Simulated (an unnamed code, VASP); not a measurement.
Pt: VASP beside the unnamed code

The input POSCAR:

```
Pt
1.0
    2.6919747748      0.0000000000      0.0000000000
   -1.3459873874      2.3313185413      0.0000000000
    0.0000000000      0.0000000000      4.6223926652
Pt
2
Direct
    0.6666666667      0.3333333333      0.7500000000
    0.3333333333      0.6666666667      0.2500000000
```

The input INCAR.step1:

```
SYSTEM = Pt
PREC = Accurate
ENCUT = 630
ISMEAR = 0
SIGMA = 0.15
LREAL = .False.
LASPH = .True.
NELM = 120
NBANDS = 25
GGA = PE
ALGO = Normal
EDIFF = 1E-5
LWAVE = .True.
LCHARG = .False.
GGA_COMPAT = .False.
```

INCAR.step2

```
SYSTEM = Pt
PREC = Accurate
ENCUT = 630
EDIFF = 1E-6
ISMEAR = 0
SIGMA = 0.15
LREAL = .False.
LASPH = .True.
NELM = 120
ALGO = Normal
ISIF = 2
LWAVE = .False.
LCHARG = .False.
METAGGA = R2SCAN
LMIXTAU = .True.
NBANDS = 25
ISTART = 1
GGA_COMPAT = .False.
```

File KPOINTS:

```
regular mesh
0
Gamma
  24 24 12
  0 0 0
```

Input for the unnamed code:

```yaml
crystal:
  lattice:
    - [2.6919747748, 0.0, 0.0]
    - [-1.3459873874, 2.3313185413, 0.0]
    - [0.0, 0.0, 4.6223926652]
  atoms:
    - { symbol: Pt, position: [0.6666666667, 0.3333333333, 0.75] }
    - { symbol: Pt, position: [0.3333333333, 0.6666666667, 0.25] }
basis:
  ecutwfc: 500
kpoints:
  mp_grid: { grid: [24, 24, 12] }
hamiltonian:
  xc: r2scan
scf:
  occupations: { method: gaussian, width: 0.15 }
output:
  forces: true
  stress: true
  eigenvalues: true
```

Change from the starting cell: strain -0.015 along x and y, -0.030 along z, atoms carried along.

Alike in both runs: task single point; functional r2SCAN; k mesh 24 × 24 × 12; occupations gaussian, width 0.15 eV; no spin polarisation.

```csv
,VASP,unnamed code
version,VASP 6.6.1,unnamed code
potentials or method,"VASP PAW PBE potentials, release 64 (Pt_sv_GW)","scalar-relativistic, plane waves, PAW"
plane-wave cutoff (eV),630,500
valence electrons in the cell,36,36
```

|  | VASP | unnamed code | unnamed code less VASP |
| --- | --- | --- | --- |
| gap on the k mesh at the Fermi level (eV) | none | none | - |
| pressure (GPa) | 17.9 | 18.7 | +0.79 |
| traceless stress, the component that is largest in VASP (GPa) | 0.48 | 0.47 | -0.002 |

VASP's potentials were made for PBE, not for r2SCAN. A gap of «none» marks a metal or a gap that the smearing closes.

Neither program's run includes spin-orbit coupling.

Cost of the runs:

|  | VASP | unnamed code |
| --- | --- | --- |
| wall time | not given | 6.2 s |
| run on | 1 core | 2 threads |
| processor | Intel Xeon 6975P-C (Granite Rapids) | Intel Xeon 6975P-C (Granite Rapids) |
| launch command | `mpirun -np 1 vasp_std > vasp.out` | `dft run input.yaml --threads 2 --pin off --max-ram 5120MiB --backend cpu --events-out ev --progress --plain --runs-dir out` |

Each time is that of a single run on a shared host, so it is rough. A run may also have computed things that aren't shown. The unnamed code was a development build. These times show the scale of the cost.
